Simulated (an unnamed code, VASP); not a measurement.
One calculation of Si, two programs

File POSCAR:

```
Si
1.0
   -2.6391948715      0.0000000000      0.0000000000
   -1.3195974358     -2.2856098043      0.0000000000
    0.0000000000      0.0000000000     13.5094726067
Si
6
Direct
    0.3333333333      0.3333333333      0.9268615619
    0.3333333333      0.3333333333      0.2527926818
    0.3333333333      0.3333333333      0.5898271218
    0.6666666667      0.6666666667      0.0842754617
    0.6666666667      0.6666666667      0.4213099018
    0.6666666667      0.6666666667      0.7583443419
```

File INCAR.step1:

```
  PREC = Accurate
  ENCUT = 520
  ISMEAR = 0
  SIGMA = 0.15
  LREAL = False
  LASPH = True
  NELM = 80
  NBANDS = 21
  GGA = PE
  ALGO = Normal
  EDIFF = 1E-4
  LWAVE = True
  LCHARG = False
```

The input INCAR.step2:

```
  PREC = Accurate
  ENCUT = 520
  EDIFF = 1E-6
  ISMEAR = 0
  SIGMA = 0.15
  LREAL = False
  LASPH = True
  NELM = 80
  ALGO = Normal
  ISIF = 2
  LWAVE = False
  LCHARG = True
  METAGGA = R2SCAN
  LMIXTAU = True
  LELF = True
  LVHAR = True
  NBANDS = 21
  ISTART = 1
```

KPOINTS

```
regular mesh
0
Gamma
  25 25 5
```

Input for the unnamed code:

```yaml
crystal:
  lattice:
    - [-2.6391948715, 0.0, 0.0]
    - [-1.3195974358, -2.2856098043, 0.0]
    - [0.0, 0.0, 13.5094726067]
  atoms:
    - { symbol: Si, position: [0.3333333333, 0.3333333333, 0.9268615619] }
    - { symbol: Si, position: [0.3333333333, 0.3333333333, 0.2527926818] }
    - { symbol: Si, position: [0.3333333333, 0.3333333333, 0.5898271218] }
    - { symbol: Si, position: [0.6666666667, 0.6666666667, 0.0842754617] }
    - { symbol: Si, position: [0.6666666667, 0.6666666667, 0.4213099018] }
    - { symbol: Si, position: [0.6666666667, 0.6666666667, 0.7583443419] }
basis:
  ecutwfc: 500
kpoints:
  mp_grid: { grid: [25, 25, 5] }
hamiltonian:
  xc: r2scan
scf:
  occupations: { method: gaussian, width: 0.15 }
output:
  forces: true
  stress: true
  eigenvalues: true
```

Alike in both runs: task single point; functional r2SCAN; k mesh 25 × 25 × 5; occupations gaussian, width 0.15 eV; no spin polarisation.

```csv
,VASP,unnamed code
version,VASP 6.6.1,unnamed code
potentials or method,"VASP PAW PBE potentials, release 64 (Si)","scalar-relativistic, plane waves, PAW"
plane-wave cutoff (eV),520,500
valence electrons in the cell,24,24
```

```tsv
	VASP	unnamed code	unnamed code less VASP
gap on the k mesh at the Fermi level (eV)	none	none	-
pressure (GPa)	1.1	1.1	-0.04
traceless stress, the component that is largest in VASP (GPa)	-0.10	-0.12	-0.021
rms of the force components (eV/Å)	0.125	0.125	+0.0002
```

VASP's potentials were made for PBE, not for r2SCAN. Atom by atom the forces differ by 0.001 eV/Å (rms over components). A gap of «none» marks a metal or a gap that the smearing closes.

Time and hardware:

- unnamed code: 21 s of wall time on 2 threads of an Intel Xeon 6975P-C (Granite Rapids), started by `dft run input.yaml --threads 2 --pin off --max-ram 5120MiB --backend cpu --events-out ev --progress --plain --runs-dir out`.

Each time is that of a single run on a shared host, so it is rough. A time includes anything else that the run computed. The unnamed code was a development build.
